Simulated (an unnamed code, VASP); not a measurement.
One calculation of InB, two programs

Contents of INCAR:

```
SYSTEM = InB
PREC = Accurate
ENCUT = 500
EDIFF = 1E-7
ISMEAR = 0
SIGMA = 0.1
LREAL = .False.
LASPH = .True.
NELM = 120
ALGO = Normal
ISIF = 3
LWAVE = .False.
LCHARG = .False.
GGA = PE
IBRION = 2
NSW = 90
EDIFFG = -0.04
GGA_COMPAT = .False.
NELMIN = 4
```

File KPOINTS:

```
regular mesh
0
Gamma
  6 6 6
  0 0 0
```

File POSCAR:

```
InB
1.0
    1.3921753069      0.8037727882      4.4343361626
   -1.3921753069      0.8037727882      4.4343361626
    0.0000000000     -1.6075455763      4.4343361626
In B
1 1
Direct
    0.0000000000      0.0000000000      0.0000000000
    0.5000000000      0.5000000000      0.5000000000
```

Input for the unnamed code:

```yaml
crystal:
  lattice:
    - [1.3921753069, 0.8037727882, 4.4343361626]
    - [-1.3921753069, 0.8037727882, 4.4343361626]
    - [0.0, -1.6075455763, 4.4343361626]
  atoms:
    - { symbol: In, position: [0.0, 0.0, 0.0] }
    - { symbol: B, position: [0.5, 0.5, 0.5] }
basis:
  ecutwfc: 420
kpoints:
  mp_grid: { grid: [6, 6, 6] }
hamiltonian:
  xc: pbe
scf:
  occupations: { method: gaussian, width: 0.1 }
  lower_state_search: "off"
output:
  forces: true
  stress: true
  eigenvalues: true
relax:
  adjacent_minimum: "off"
  f_tol: 0.04
  max_steps: 70
  cell: { stress_tol: 0.4 }
```

Alike in both runs: task relaxation of cell and atoms; functional PBE; k mesh 6 × 6 × 6; occupations gaussian, width 0.1 eV; no spin polarisation.

|  | VASP | unnamed code |
| --- | --- | --- |
| version | VASP 6.6.1 | unnamed code |
| potentials or method | VASP PAW PBE potentials, release 64 (In_d, B) | scalar-relativistic, plane waves, PAW |
| plane-wave cutoff (eV) | 500 | 420 |
| valence electrons in the cell | 16 | 16 |

```csv
,VASP,unnamed code,unnamed code less VASP
"gap on the k mesh at the Fermi level, each at its own relaxed structure (eV)",none,none,-
relaxed volume (Å³/atom),15.69,15.79,+0.104
relaxed length of the cell vector where the two differ most in proportion (Å),3.548,3.760,+0.2121
```

A gap of «none» marks a metal or a gap that the smearing closes. One of these differences is far larger than is usual between the two programs; its cause wasn't traced.

The k mesh is coarse, so the values compare programs but aren't converged.

Cost of the runs:

|  | unnamed code | VASP |
| --- | --- | --- |
| wall time | 7.4 s | not given |
| run on | 1 thread | 1 core |
| processor | Intel Xeon 6975P-C (Granite Rapids) | AMD EPYC (Zen 3) |
| launch command | `dft run input.yaml --threads 1 --pin off --max-ram 2560MiB --backend cpu --events-out ev --progress --plain --runs-dir out` | `mpirun -np 1 vasp_std > vasp.out` |

Each run was timed once on a host shared with other jobs, which can slow it. The unnamed code's time covers its whole relaxation, of 14 steps. The unnamed code was a development build.
